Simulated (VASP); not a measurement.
The system is SnTe.

```
Sn Te
1.0
     0.00000    3.01360    3.21107
     3.01360    0.00000    3.21107
     3.01360    3.01360    0.00000
Sn Te
1 1
Direct
  0.00000 0.00000 0.00000
  0.50000 0.50000 0.50000
```

This cell differs from its parent crystal: epitaxial xy strain -5.5%.

Base run:

| Property | Result |
| --- | --- |
| Program | VASP 6.6.1 |
| Functional | r2SCAN |
| Potentials or basis | VASP PAW PBE potentials, release 64 (Sn_d, Te) |
| Cutoff | 550 eV |
| k mesh | 8 × 8 × 8 |
| Occupations | fermi-dirac, width 0.02 eV |
| Spin | no spin polarisation |

Its results: band gap on the k mesh 0.13 eV (least direct gap 0.45 eV); pressure 6.3 GPa.

The run is repeated on the same cell with these changes: functional from r2SCAN to PBE; cutoff from 550 eV to 500 eV. What comes out?

Band gap on the k mesh 0.12 eV (least direct gap 0.56 eV); pressure 7.0 GPa.

Caveats: semilocal functionals underestimate gaps, and a narrow one can read as zero; spin-orbit coupling is left out, which moves the levels of the heavy elements; the stress differs along the axes, from -0 to 10 GPa (at least some runs); the PAW data sets were made with another functional, which shifts forces and pressure a little (at least some runs); the stress differs along the axes, from 0 to 10 GPa (at least some runs).

A k mesh can miss the band edges.

Wall times with 2 atoms in the input: PBE single point, 25 s; r2SCAN single point, 4.8 min. They ran on one MPI rank of Intel Xeon 8481C. Launch command: `mpirun -np 1 vasp_std > vasp.out`. Each time covers all that its run computed. The hosts were shared with other jobs.
